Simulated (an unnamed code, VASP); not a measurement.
# One calculation of Al23FeN24, two programs

```xyz
48
Lattice="9.3390 0.0000 0.0000 -3.1130 5.3919 0.0000 0.0000 0.0000 9.9620" Properties=species:S:1:pos:R:3 pbc="T T T"
Fe    0.0000    1.7973    0.0000
Al    0.0000    1.7973    4.9810
Al   -1.5565    4.4932    0.0000
Al   -1.5565    4.4932    4.9810
Al    3.1130    1.7973    0.0000
Al    3.1130    1.7973    4.9810
Al    1.5565    4.4932    0.0000
Al    1.5565    4.4932    4.9810
Al    6.2260    1.7973    0.0000
Al    6.2260    1.7973    4.9810
Al    4.6695    4.4932    0.0000
Al    4.6695    4.4932    4.9810
Al    1.5565    0.8986    2.4905
Al    1.5565    0.8986    7.4715
Al    0.0000    3.5946    2.4905
Al    0.0000    3.5946    7.4715
Al    4.6695    0.8986    2.4905
Al    4.6695    0.8986    7.4715
Al    3.1130    3.5946    2.4905
Al    3.1130    3.5946    7.4715
Al    7.7825    0.8986    2.4905
Al    7.7825    0.8986    7.4715
Al    6.2260    3.5946    2.4905
Al    6.2260    3.5946    7.4715
N     0.0000    1.7973    1.8928
N     0.0000    1.7973    6.8738
N    -1.5565    4.4932    1.8928
N    -1.5565    4.4932    6.8738
N     3.1130    1.7973    1.8928
N     3.1130    1.7973    6.8738
N     1.5565    4.4932    1.8928
N     1.5565    4.4932    6.8738
N     6.2260    1.7973    1.8928
N     6.2260    1.7973    6.8738
N     4.6695    4.4932    1.8928
N     4.6695    4.4932    6.8738
N     1.5565    0.8986    4.3833
N     1.5565    0.8986    9.3643
N     0.0000    3.5946    4.3833
N     0.0000    3.5946    9.3643
N     4.6695    0.8986    4.3833
N     4.6695    0.8986    9.3643
N     3.1130    3.5946    4.3833
N     3.1130    3.5946    9.3643
N     7.7825    0.8986    4.3833
N     7.7825    0.8986    9.3643
N     6.2260    3.5946    4.3833
N     6.2260    3.5946    9.3643
```

Alike in both runs: task electric field gradients; functional PBE; k mesh 3 × 4 × 2; occupations fermi-dirac, width 0.01 eV; collinear spin.

|  | VASP | unnamed code |
| --- | --- | --- |
| version | VASP 6.6.1 | unnamed code |
| potentials or method | VASP PAW PBE potentials, release 64 (Fe, Al, N) | plane-wave PAW, scalar-relativistic |
| plane-wave cutoff (eV) | 520 | 420 |
| valence electrons in the cell | 197 | 205 |

The unnamed code gave:

| Property | Result |
| --- | --- |
| gap on the k mesh at the Fermi level (eV) | 1.05 |
| pressure (GPa) | 4.8 |
| traceless stress, the component that is largest in VASP (GPa) | 1.07 |
| rms of the force components (eV/Å) | 0.234 |
| net moment per atom (μB) | 0.10 |
| size of the moment on the site where the two differ most (μB) | 3.34 |
| size of Vzz on the site where it differs most (V/Å²) | 1.9 |

Q: What did VASP give for the same quantities?

A: gap on the k mesh at the Fermi level (eV): 1.01; pressure (GPa): 4.5; traceless stress, the component that is largest in VASP (GPa): 1.11; rms of the force components (eV/Å): 0.243; net moment per atom (μB): 0.10; size of the moment on the site where the two differ most (μB): 3.70; size of Vzz on the site where it differs most (V/Å²): 2.7.

Site moments also hang on the region over which each program counts them. Atom by atom the forces differ by 0.009 eV/Å (rms over components). With one functional, cell and mesh, what is left measures potentials, basis and numerics. VASP's potentials hold 197 valence electrons a cell and the unnamed code's 205, so a difference there can come from the potentials and not from the codes. The unnamed code's warnings: given moment on shells, stability check not made.

Run times:

|  | VASP | unnamed code |
| --- | --- | --- |
| wall time | not given | 108 s |
| run on | 1 MPI rank | 4 threads |
| processor | AMD EPYC 7R13 (Zen 3) | Arm Neoverse V2 |
| GPUs | 1 NVIDIA H100 GPU | none |
| launch command | `mpirun -np 1 vasp_std > vasp.out` | `dft run input.yaml --threads 4 --pin off --max-ram 8192MiB --backend cpu --events-out ev --progress --plain --runs-dir out` |

Each run was timed once on a host shared with other jobs, which can slow it. A run may also have computed things that aren't shown. The unnamed code was a development build.
